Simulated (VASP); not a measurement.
Wanted: the native input for a VASP 6.6.1 run.

| Item | Value |
| --- | --- |
| Task | single point |
| Functional | PBEsol |
| Potentials or basis | VASP PAW PBE potentials, release 64 (Fe) |
| Cutoff | 520 eV |
| k mesh | 11 × 11 × 15 |
| Occupations | fermi-dirac, width 0.1 eV |
| Spin | no spin polarisation |
| Dipole correction | no |
| Further INCAR settings | ALGO = Normal; EDIFF = 1e-06; NBANDS = 19 |

The structure of Fe lies in POSCAR:

```
Fe
1.0
    3.8094953719      0.0000000000      0.0000000000
   -1.9047476859      3.2991197677      0.0000000000
    0.0000000000      0.0000000000      2.3929989098
Fe
3
Direct
    1.0000000000      1.0000000000      0.0000000000
    0.3333333333      0.6666666667      0.5000000000
    0.6666666667      0.3333333333      0.5000000000
```

This isn't the form of Fe at room conditions, which is bcc.

The input as run:

INCAR

```
SYSTEM = Fe
PREC = Accurate
ENCUT = 520
EDIFF = 1E-6
ISMEAR = -1
SIGMA = 0.1
LREAL = .FALSE.
LASPH = .TRUE.
NELM = 100
ALGO = Normal
ISIF = 2
LWAVE = .FALSE.
LCHARG = .TRUE.
GGA = PS
LELF = .TRUE.
LVHAR = .TRUE.
NBANDS = 19
```

KPOINTS

```
Automatic mesh
0
G
  11 11 15
  0 0 0
```

Potentials or basis: VASP PAW PBE potentials, release 64 (Fe).

The run is started by

```console
$ cat potpaw_PBE.64/Fe/POTCAR > POTCAR
$ mpirun -np 1 vasp_std > vasp.out
```

Results of the run:

```json
{"Pressure": "-0.4 GPa", "Band gap on the k mesh": "zero (bands 12 and 13 overlap by 1.50 eV)"}
```

Caveat: the PAW data sets were made with another functional, which shifts forces and pressure a little; the run has no spin polarisation.

Run time: 98 s on 1 thread of Intel Xeon 8259CL, on a shared host, peak memory 0.18 GiB.
